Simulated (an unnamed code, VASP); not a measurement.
**One calculation of SiO2, two programs**

```xyz
12
Lattice="4.9308 0.0000 0.0000 0.0000 8.1797 0.0000 -2.3780 0.0000 4.4040" Properties=species:S:1:pos:R:3 pbc="T T T"
Si    2.0360    7.6708    1.5392
Si    2.9489    4.6106    1.3486
Si    0.5168    3.5809    2.8649
Si   -0.3962    0.5207    3.0554
O     0.8211    7.7402    2.5993
O     2.4730    6.1404    1.3628
O    -0.7321    4.4613    2.3522
O     1.0352    4.1822    4.2694
O     1.7316    3.6503    1.8047
O     0.0798    2.0506    3.0412
O     3.2849    0.3715    2.0518
O     1.5175    0.0923    0.1346
```

Alike in both runs: task electric field gradients; functional PBE; k mesh 5 × 3 × 5; occupations fermi-dirac, width 0.02 eV; no spin polarisation.

|  | VASP | unnamed code |
| --- | --- | --- |
| version | VASP 6.6.1 | unnamed code |
| potentials or method | VASP PAW PBE potentials, release 64 (Si, O) | plane-wave PAW, scalar-relativistic |
| plane-wave cutoff (eV) | 520 | 420 |
| valence electrons in the cell | 64 | 64 |

|  | VASP | unnamed code | unnamed code less VASP |
| --- | --- | --- | --- |
| gap on the k mesh at the Fermi level (eV) | 5.73 | 5.73 | -0.001 |
| pressure (GPa) | 4.6 | 4.5 | -0.11 |
| traceless stress, the component that is largest in VASP (GPa) | -0.05 | -0.04 | +0.008 |
| rms of the force components (eV/Å) | 0.112 | 0.114 | +0.0014 |
| size of Vzz on the site where it differs most (V/Å²) | 96.3 | 101.5 | +5.19 |

Atom by atom the forces differ by 0.008 eV/Å (rms over components). The functional is the same, so the differences come from potentials, cutoffs and numerics.

How long it took:

- unnamed code: 31 s of wall time on 1 thread of an Arm Neoverse V1, started by `dft run input.yaml --threads 1 --pin off --max-ram 2560MiB --backend cpu --events-out ev --progress --plain --runs-dir out`.

Each run was timed once on a host shared with other jobs, which can slow it. A time includes anything else that the run computed. The unnamed code was a development build. These times show the scale of the cost.
